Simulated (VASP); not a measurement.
# Yb (Im-3m) in VASP: further runs

Runs on Yb. Level: PBE. Tasks: single point, relaxation of cell and atoms.

Program: VASP 6.6.1. These are calculated values, not measurements. Logs are shortened: lines on timing, memory, paths and dates and some standing lists are left out, and cuts for length are marked.

### Step 1. The cell of the first run

It takes space group Im-3m (No. 229, cubic). The conventional cell has a = 3.710 Å, b = 3.710 Å, c = 3.710 Å, α = 90.00°, β = 90.00°, γ = 90.00°. Yb (site symmetry m-3m) has 14 Yb at 3.21 to 3.71 Å within 4.2 Å.

This isn't the form of Yb at room conditions, which is fcc.

### Step 2. Single point, PBE

Contents of INCAR:

```
ALGO = Normal
EDIFF = 1E-6
ENCUT = 520
GGA = PE
ISIF = 2
ISMEAR = -1
LASPH = T
LCHARG = F
LREAL = F
LWAVE = F
NBANDS = 18
NELM = 60
PREC = Accurate
SIGMA = 0.1
```

Contents of KPOINTS:

```
k-points
0
Gamma
  15 15 15
```

Contents of POSCAR:

```
Yb
1.0
   -1.8551588275      1.8551588275      1.8551588275
    1.8551588275     -1.8551588275      1.8551588275
    1.8551588275      1.8551588275     -1.8551588275
Yb
1
Direct
    0.0000000000      0.0000000000      0.0000000000
```

Potentials or basis: VASP PAW PBE potentials, release 64 (Yb).

The run is started by

```console
> cat potpaw_PBE.64/Yb/POTCAR > POTCAR
> mpirun -np 1 vasp_std > vasp.out
```

OUTCAR:

```text
EDIFF = 1E-6
   ENCUT = 520
   GGA = PE
   ISIF = 2
   ISMEAR = -1
   LASPH = T
   LREAL = F
   NELM = 60
   PREC = Accurate

 ion  position               nearest neighbor table
   1  0.000  0.000  0.000-

  LATTYP: Found a body centered cubic cell.
 ALAT       =     3.7103176550

  Lattice vectors:

 A1 = (  -1.8551588275,   1.8551588275,   1.8551588275)
 A2 = (   1.8551588275,  -1.8551588275,   1.8551588275)
 A3 = (   1.8551588275,   1.8551588275,  -1.8551588275)

Analysis of symmetry for initial positions (statically):
=====================================================================
 Subroutine PRICEL returns:
 Original cell was already a primitive cell.

 Routine SETGRP: Setting up the symmetry group for a
 body centered cubic supercell.

 Subroutine GETGRP returns: Found 48 space group operations
 (whereof 48 operations were pure point group operations)
 out of a pool of 48 trial point group operations.

The static configuration has the point symmetry O_h .

Analysis of symmetry for dynamics (positions and initial velocities):
=====================================================================
 Subroutine PRICEL returns:
 Original cell was already a primitive cell.

 Routine SETGRP: Setting up the symmetry group for a
 body centered cubic supercell.

 Subroutine GETGRP returns: Found 48 space group operations
 (whereof 48 operations were pure point group operations)
 out of a pool of 48 trial point group operations.

The dynamic configuration has the point symmetry O_h .

 Subroutine INISYM returns: Found 48 space group operations
 (whereof 48 operations are pure point group operations),
 and found     1 'primitive' translations

----------------------------------------------------------------------------------------

                                     Primitive cell

  volume of cell :      25.5390

  direct lattice vectors                    reciprocal lattice vectors
    -1.855158827  1.855158827  1.855158827     0.000000000  0.269518702  0.269518702
     1.855158827 -1.855158827  1.855158827     0.269518702  0.000000000  0.269518702
     1.855158827  1.855158827 -1.855158827     0.269518702  0.269518702  0.000000000

  length of vectors
     3.213229345  3.213229345  3.213229345     0.381157004  0.381157004  0.381157004

  position of ions in fractional coordinates (direct lattice)
     0.000000000  0.000000000  0.000000000

  ion indices of the primitive-cell ions
   primitive index   ion index
                 1           1

----------------------------------------------------------------------------------------

 KPOINTS: k-points

Automatic generation of k-mesh.
 Grid dimensions read from file:
 generate k-points for:   15   15   15

 Generating k-lattice:

  Cartesian coordinates                     Fractional coordinates (reciprocal lattice)
     0.000000000  0.017967913  0.017967913     0.066666667  0.000000000  0.000000000
     0.017967913  0.000000000  0.017967913     0.000000000  0.066666667  0.000000000
     0.017967913  0.017967913  0.000000000     0.000000000  0.000000000  0.066666667

  Length of vectors
     0.025410467  0.025410467  0.025410467

  Shift w.r.t. Gamma in fractional coordinates (k-lattice)
     0.000000000  0.000000000  0.000000000

 Subroutine IBZKPT returns following result:
 ===========================================

 Found    120 irreducible k-points:

 Following reciprocal coordinates:
            Coordinates               Weight
  0.000000  0.000000  0.000000      1.000000
  0.066667  0.000000  0.000000     12.000000
  0.133333  0.000000  0.000000     12.000000
  0.200000  0.000000  0.000000     12.000000
  0.266667  0.000000  0.000000     12.000000
  0.333333  0.000000  0.000000     12.000000
[... 16 lines left out ...]
  0.333333  0.200000 -0.000000     48.000000
  0.400000  0.200000  0.000000     24.000000
 [... further k-points ...]
   k-points           NKPTS =    120   k-points in BZ     NKDIM =    120   number of bands    NBANDS=     18
   number of dos      NEDOS =    301   number of ions     NIONS =      1
   total plane-waves  NPLWV =  13824
   dimension x,y,z NGX =    24 NGY =   24 NGZ =   24
   dimension x,y,z NGXF=    48 NGYF=   48 NGZF=   48
   ions per type =               1
   NGX,Y,Z   is equivalent  to a cutoff of  12.42, 12.42, 12.42 a.u.
   NGXF,Y,Z  is equivalent  to a cutoff of  24.83, 24.83, 24.83 a.u.
 SYSTEM =  unknown system
   PREC   = accura    normal or accurate (medium, high low for compatibility)
   ISTART =      0    job   : 0-new  1-cont  2-samecut
   ICHARG =      2    charge: 1-file 2-atom 10-const
   ISPIN  =      1    spin polarized calculation?
   LNONCOLLINEAR =      F non collinear calculations
   LSORBIT =      F    spin-orbit coupling
   LASPH  =      T    aspherical Exc in radial PAW
   ENCUT  =  520.0 eV  38.22 Ry    6.18 a.u.   5.97  5.97  5.97*2*pi/ulx,y,z
   NELM   =     60;   NELMIN=  2; NELMDL= -5     # of ELM steps
   EDIFF  = 0.1E-05   stopping-criterion for ELM
   LREAL  =      F    real-space projection
   EDIFFG = 0.1E-04   stopping-criterion for IOM
   NSW    =      0    number of steps for IOM
   IBRION =     -1    ionic relax: 0-MD 1-quasi-New 2-CG
   NFREE  =      0    steps in history (QN), initial steepest desc. (CG)
   ISIF   =      2    stress and relaxation
   ISYM   =      2    0-nonsym 1-usesym 2-fastsym
   POTIM  = 0.5000    time-step for ionic-motion
   TEBEG  =    0.0;   TEEND  =   0.0 temperature during run
   PSTRESS=    0.0 pullay stress
   NELECT =      24.0000    total number of electrons
   NUPDOWN=      -1.0000    fix difference up-down
   EMIN   =  10.00;   EMAX   =-10.00  energy-range for DOS
   EFERMI =   0.00;   METHOD = LEGACY
   ISMEAR =    -1;   SIGMA  =   0.10  broadening in eV -4-tet -1-fermi 0-gaus
   EFERMI_NEDOS =   21; number of points for ismear=-14 and -15
   IALGO  =     38    algorithm
   IMIX   =      4    mixing-type and parameters
     AMIX     =   0.40;   BMIX     =  1.00
     AMIX_MAG =   1.60;   BMIX_MAG =  1.00
  volume/ion in A,a.u.               =      25.54       172.35
  Fermi-wavevector in a.u.,A,eV,Ry     =   1.603531  3.030235 34.984839  2.571313
  Thomas-Fermi vector in A             =   2.700180
   LORBIT       =      0    0 simple, 1 ext, 2 COOP (PROOUT), +10 PAW based schemes
   GGA     = PE    functional components
   LHFCALC =     F    Hartree Fock is set to
   AEXX    =    0.0000 exact exchange contribution
   IVDW    =     0    specifies the selected vdW correction
   LEPSILON=     F    determine dielectric tensor
   LRPA    =     F    only Hartree local field effects (RPA)
 non-spin polarized calculation
  energy-cutoff  :      520.00
  volume of cell :       25.54
 maximum number of plane-waves:       712
   NGX = 11   NGY = 11   NGZ = 11

 number of electron      23.9999989 magnetization

 Free energy of the ion-electron system (eV)
  ---------------------------------------------------
  ext. energy  EPLUGINS =         0.00000000
  ---------------------------------------------------
  free energy    TOTEN  =        -3.36883777 eV

  energy without entropy =       -3.30517506  energy(sigma->0) =       -3.33700642

 E-fermi :   2.7581     XC(G=0): -11.0775

 val. band max:        2.7367954962   @ k =   0.2000   0.2000   0.2000
 cond. band min:       2.7752154402   @ k =  -0.4667   0.4667   0.2667
 fundamental gap:      0.0384199439
 Fermi energy:         2.7580713472

 k-point     1 :       0.0000    0.0000    0.0000
  band No.  band energies     occupation
      1     -48.8282      2.00000
      2     -20.6614      2.00000
      3     -20.6614      2.00000
      4     -20.6614      2.00000
      5      -3.0472      2.00000
      6       2.0528      1.99827
[... 10 lines left out ...]
     17       8.5922      0.00000
     18      15.5210      0.00000

 k-point     2 :       0.0667    0.0000    0.0000
  band No.  band energies     occupation
      1     -48.8246      2.00000
      2     -20.7089      2.00000
      3     -20.6753      2.00000
      4     -20.6618      2.00000
      5      -2.8864      2.00000
      6       2.0521      1.99828
[... 10 lines left out ...]
     17       8.5896      0.00000
     18      15.7020      0.00000

 k-point     3 :       0.1333    0.0000    0.0000
  band No.  band energies     occupation
      1     -48.8145      2.00000
      2     -20.8404      2.00000
      3     -20.7143      2.00000
      4     -20.6630      2.00000
      5      -2.4252      2.00000
      6       2.0508      1.99831
[... 10 lines left out ...]
     17       8.6007      0.00000
     18      16.1256      0.00000

 k-point     4 :       0.2000    0.0000    0.0000
  band No.  band energies     occupation
      1     -48.7996      2.00000
      2     -21.0280      2.00000
      3     -20.7711      2.00000
      4     -20.6648      2.00000
      5      -1.7272      2.00000
      6       2.0520      1.99828
[... 10 lines left out ...]
     17       8.6663      0.00000
     18      16.3829      0.00000

 k-point     5 :       0.2667    0.0000    0.0000
  band No.  band energies     occupation
      1     -48.7824      2.00000
      2     -21.2349      2.00000
      3     -20.8356      2.00000
      4     -20.6669      2.00000
      5      -0.9058      2.00000
      6       2.0626      1.99809
[... 10 lines left out ...]
     17       8.8231      0.00000
     18      15.7993      0.00000

 k-point     6 :       0.3333    0.0000    0.0000
  band No.  band energies     occupation
      1     -48.7659      2.00000
      2     -21.4252      2.00000
      3     -20.8964      2.00000
      4     -20.6689      2.00000
      5      -0.1396      2.00000
      6       2.0685      1.99798
[... 10 lines left out ...]
     17       9.8153      0.00000
     18      14.7206      0.00000

 k-point     7 :       0.4000    0.0000    0.0000
  band No.  band energies     occupation
      1     -48.7530      2.00000
      2     -21.5692      2.00000
      3     -20.9434      2.00000
      4     -20.6706      2.00000
      5       0.3715      2.00000
      6       2.0644      1.99806
[... 10 lines left out ...]
     17      11.1709      0.00000
     18      13.7126      0.00000

 k-point     8 :       0.4667    0.0000    0.0000
  band No.  band energies     occupation
      1     -48.7459      2.00000
      2     -21.6463      2.00000
      3     -20.9689      2.00000
      4     -20.6715      2.00000
      5       0.5818      2.00000
      6       2.0612      1.99812
[... 10 lines left out ...]
     17      12.2816      0.00000
     18      13.0777      0.00000
[... 229 lines left out ...]
     17      11.4807      0.00000
     18      14.0400      0.00000

 k-point    20 :       0.4000    0.1333    0.0000
  band No.  band energies     occupation
      1     -48.7425      2.00000
      2     -21.5935      2.00000
      3     -21.0274      2.00000
      4     -20.7283      2.00000
      5       1.0274      2.00000
      6       2.0662      1.99802
[... 10 lines left out ...]
     17      12.5300      0.00000
     18      13.4223      0.00000

 k-point    21 :       0.2000    0.2000    0.0000
  band No.  band energies     occupation
      1     -48.7619      2.00000
      2     -21.3884      2.00000
      3     -20.9311      2.00000
      4     -20.7415      2.00000
      5       0.2725      2.00000
      6       2.0451      1.99840
[... 10 lines left out ...]
     17      10.1535      0.00000
     18      14.8509      0.00000

 k-point    22 :       0.2667    0.2000    0.0000
  band No.  band energies     occupation
      1     -48.7498      2.00000
      2     -21.4718      2.00000
      3     -21.0215      2.00000
      4     -20.7550      2.00000
      5       0.9861      2.00000
      6       2.0558      1.99822
[... 10 lines left out ...]
     17      11.3186      0.00000
     18      14.0501      0.00000

 k-point    23 :       0.3333    0.2000   -0.0000
  band No.  band energies     occupation
      1     -48.7415      2.00000
      2     -21.5202      2.00000
      3     -21.0924      2.00000
      4     -20.7617      2.00000
      5       1.3986      2.00000
      6       2.0690      1.99797
[... 10 lines left out ...]
     17      12.2663      0.00000
     18      13.2632      0.00000

 k-point    24 :       0.4000    0.2000    0.0000
  band No.  band energies     occupation
      1     -48.7386      2.00000
      2     -21.5355      2.00000
      3     -21.1193      2.00000
      4     -20.7638      2.00000
      5       1.5063      1.99999
      6       2.0735      1.99787
[... 10 lines left out ...]
     17      12.3009      0.00000
     18      13.2697      0.00000

 [... further k-points ...]

------------------------ aborting loop because EDIFF is reached ----------------------------------------

  FORCE on cell =-STRESS in cart. coord.  units (eV):
  Direction    XX          YY          ZZ          XY          YZ          ZX
  --------------------------------------------------------------------------------------
  -------------------------------------------------------------------------------------
  Total        1.7555919      1.7555919      1.7555919      0.0000000      0.0000000     -0.0000000
  in kB      110.1363965    110.1363965    110.1363965      0.0000000      0.0000000     -0.0000000
  external PRESSURE =     110.1363965 kB  Pullay stress =       0.0000000 kB

 VOLUME and BASIS-vectors are now :
 -----------------------------------------------------------------------------
  energy-cutoff  :      520.00
  volume of cell :       25.54
      direct lattice vectors                 reciprocal lattice vectors
    -1.855158827  1.855158827  1.855158827     0.000000000  0.269518702  0.269518702
     1.855158827 -1.855158827  1.855158827     0.269518702  0.000000000  0.269518702
     1.855158827  1.855158827 -1.855158827     0.269518702  0.269518702  0.000000000

 POSITION                                       TOTAL-FORCE (eV/Angst)
 -----------------------------------------------------------------------------------
      0.00000      0.00000      0.00000         0.000000      0.000000      0.000000
 -----------------------------------------------------------------------------------
    total drift:                                0.000000      0.000000     -0.000000

  FREE ENERGIE OF THE ION-ELECTRON SYSTEM (eV)
  ---------------------------------------------------
  free  energy   TOTEN  =        -3.3688377726 eV

  energy  without entropy=       -3.3051750579  energy(sigma->0) =       -3.33700642
```

Wall time 43 s (1 thread of Intel Xeon 6975P-C (Granite Rapids), shared host); peak memory 0.19 GiB.

What came out:

```yaml
Free_energy: -3.3688 eV
Pressure: 11.0 GPa
Band_gap_on_the_k_mesh: zero (bands 12 and 13 overlap by 0.90 eV)
```

Caveat: the cell stands under pressure; spin-orbit coupling is left out, which moves the levels of the heavy elements.

### Step 3. Single point, PBE

Contents of INCAR:

```
SYSTEM = Yb
  PREC = Accurate
  ENCUT = 520
  EDIFF = 1E-6
  ISMEAR = -1
  SIGMA = 0.1
  LREAL = .False.
  LASPH = .True.
  NELM = 80
  ALGO = Normal
  ISIF = 2
  LWAVE = .False.
  LCHARG = .False.
  GGA = PE
  NBANDS = 18
```

Contents of KPOINTS:

```
regular mesh
0
Gamma
  15 15 15
  0 0 0
```

POSCAR is that of step 2.

Potentials or basis: VASP PAW PBE potentials, release 64 (Yb).

The run is started by

```console
> cat potpaw_PBE.64/Yb/POTCAR > POTCAR
> mpirun -np 1 vasp_std > vasp.out
```

Run time: 36 s. Hardware: 1 thread of Intel Xeon 6975P-C (Granite Rapids), shared host; peak memory 0.19 GiB.

It converged, with:

* Free energy: -3.3688 eV
* Pressure: 11.0 GPa
* Band gap on the k mesh: zero (bands 12 and 13 overlap by 0.90 eV)

Levels at points of the mesh, in eV from the Fermi level:
| k point | band 8 | band 9 | band 10 | band 11 | band 12 | band 13 | band 14 | band 15 | band 16 | band 17 |
| --- | --- | --- | --- | --- | --- | --- | --- | --- | --- | --- |
| (0.00, 0.00, 0.00) | -0.71 | -0.46 | -0.46 | -0.46 | -0.41 | 3.26 | 3.26 | 3.26 | 5.83 | 5.83 |

Caveat: the cell stands under pressure; spin-orbit coupling is left out, which moves the levels of the heavy elements. Spin polarisation is off, so any magnetic state and its effect on volume and gap are missing.

### Step 4. Relaxation of cell and atoms, PBE, target pressure 11 GPa, at which the enthalpy is minimised

This run uses another cell than the first one, of 25.38 Å³/atom.

Contents of INCAR:

```
SYSTEM = Yb
PREC     = Accurate       ! precision mode
ENCUT    = 600            ! plane-wave cutoff, eV
EDIFF    = 1E-6           ! SCF threshold, eV
ISMEAR   = -1             ! smearing method
SIGMA    = 0.1            ! smearing width, eV
LREAL    = .FALSE.        ! projectors in reciprocal space
LASPH    = .TRUE.         ! aspherical terms in the spheres
NELM     = 100            ! most SCF steps
ALGO     = Normal         ! electronic algorithm
ISIF     = 3              ! what is computed and relaxed
LWAVE    = .FALSE.        ! write WAVECAR
LCHARG   = .FALSE.        ! write CHGCAR
GGA      = PE             ! functional
IBRION   = 2              ! ionic algorithm
NSW      = 60             ! ionic steps
EDIFFG   = -0.005         ! ionic threshold
PSTRESS  = 110.0
```

Contents of KPOINTS:

```
Automatic mesh
0
G
  15 15 15
  0 0 0
```

Contents of POSCAR:

```
Yb
1.0
   -1.8511990773      1.8511990773      1.8511990773
    1.8511990773     -1.8511990773      1.8511990773
    1.8511990773      1.8511990773     -1.8511990773
Yb
1
Direct
    0.0000000000      0.0000000000      0.0000000000
```

The run is started by

```console
> cat potpaw_PBE.64/Yb/POTCAR > POTCAR
> mpirun -np 1 vasp_std > vasp.out
```

Run time: 7.6 min. Hardware: 1 thread of Intel Xeon 6975P-C (Granite Rapids), shared host; peak memory 0.24 GiB.

It converged, with:

| Property | Result |
| --- | --- |
| Free energy | -3.3607 eV |
| Relaxed volume | 25.41 Å³/atom |
| Relaxed cell | a = 3.208 Å, b = 3.208 Å, c = 3.208 Å, α = 109.47°, β = 109.47°, γ = 109.47° |
| Space group after relaxing (to 0.1 Å) | Im-3m (No. 229) |
| Energy change on relaxing (the run minimises the enthalpy) | -2.8 meV/atom |
| Ionic steps | 8 |
| Pressure after relaxing | 11.0 GPa |
| Band gap on the k mesh | zero (bands 12 and 13 overlap by 0.90 eV) |

Step by step:
```csv
step,energy change (eV),largest force (eV/Å),pressure (GPa),volume (Å³)
1,0.0000,0.0000,11.83,25.38
2,-0.0328,0.0000,11.58,25.86
3,-0.1009,0.0000,8.84,27.06
4,-0.0479,0.0000,9.30,26.10
5,-0.0367,0.0000,10.95,25.92
6,-0.0360,0.0000,10.04,25.91
7,-0.0340,0.0000,10.14,25.88
8,-0.0028,0.0000,10.99,25.41
```

Final structure:
```xyz
1
Lattice="-1.8521 1.8521 1.8521 1.8521 -1.8521 1.8521 1.8521 1.8521 -1.8521" Properties=species:S:1:pos:R:3 pbc="T T T"
Yb    0.0000    0.0000    0.0000
```

Levels at points of the mesh, in eV from the Fermi level:
```
           k point  band 8  band 9  band 10  band 11  band 12  band 13  band 14  band 15  band 16
(0.00, 0.00, 0.00)   -0.71   -0.46    -0.46    -0.46    -0.41     3.27     3.27     3.27     5.85
```

Caveat: the cell is relaxed towards a set pressure, so the run minimises the enthalpy, not the energy; spin-orbit coupling is left out, which moves the levels of the heavy elements. Spin polarisation is off, so any magnetic state and its effect on volume and gap are missing.

The gap in the log of VASP goes by the Fermi energy; the results here count the filled bands.